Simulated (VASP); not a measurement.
A run of VASP 6.6.1 is set up as follows.

The input INCAR:

```
PREC = Accurate
ENCUT = 520
EDIFF = 1E-6
ISMEAR = 0
SIGMA = 0.1
LREAL = F
LASPH = T
NELM = 150
ALGO = Normal
ISIF = 2
LWAVE = F
LCHARG = F
ISPIN = 2
MAGMOM = 1 1 1 1 0
LORBIT = 11
LMAXMIX = 4
GGA = PE
NBANDS = 38
```

The input KPOINTS:

```
regular mesh
0
Gamma
  6 6 6
```

POSCAR

```
Ta4Br
1.0
   -3.3467514200      3.3467514200      2.1032313500
    3.3467514200     -3.3467514200      2.1032313500
    3.3467514200      3.3467514200     -2.1032313500
Ta Br
4 1
Direct
    0.6024294600      0.2031955000      0.8056249600
    0.3975705400      0.7968045000      0.1943750400
    0.2031955000      0.3975705400      0.6007660500
    0.7968045000      0.6024294600      0.3992339500
    0.0000000000      0.0000000000      0.0000000000
```

Potentials or basis: VASP PAW PBE potentials, release 64 (Ta_pv, Br).

The run is started by

```console
$ cat potpaw_PBE.64/Ta_pv/POTCAR potpaw_PBE.64/Br/POTCAR > POTCAR
$ mpirun -np 1 vasp_std > vasp.out
```

Task: Predict the largest force.

Result: 0.766 eV/Å.

Task: What does it give for the net moment?

Result: 0.00 μB per cell.

Stress tensor (GPa, compression positive):
```
-2.38  0.00  0.00
 0.00 -2.38  0.00
 0.00  0.00  0.73
```

Cost: the PBE single point behind this (5 atoms in its input) took 8 min of wall time on one MPI rank of Intel Xeon 8481C. The host was shared, so the time is rough.
